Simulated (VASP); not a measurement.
Runs of VASP 6.6.1 on Al. The structure is that of space group Fm-3m (No. 225), or close to it. The cells are those of the table. 

| cell | gap on the mesh (eV) | pressure (GPa) |
| --- | --- | --- |
| a = 2.691, b = 2.691, c = 2.633 Å, angles 60.7, 60.7, 58.6°, 1 atom | none | 23.0 |
| a = 2.748 Å, angles 60.0°, 1 atom | none | 10.1 |
| a = 3.091 Å, angles 60.0°, 1 atom | none | (a) |
| a = 2.633 Å, angles 60.0°, 1 atom | none | 30.7 |

Alike in all rows: task single point; level PBEsol; potentials or basis VASP PAW PBE potentials, release 64 (Al); no spin polarisation; k mesh 20 × 20 × 20; cutoff (eV) 500; smearing gaussian 0.15 eV.

Task: Fill in the values left out.

Result: (a) -11.4.

Caveats: the PAW data sets were made with another functional, which shifts forces and pressure a little; the cell stands under pressure (at least some runs); the stress differs along the axes, from 19 to 25 GPa (at least some runs); the cell stands under tension (at least some runs).

A gap of «none» marks levels without a gap at the run's occupations.

Run times: 4 timed runs behind this (PBEsol single point) took 15 to 48 s of wall time each, on one MPI rank of Intel Xeon (Emerald Rapids) or Intel Xeon 8481C. Launch command: `mpirun -np 1 vasp_std > vasp.out`. The hosts were shared with other jobs, which can slow a run.
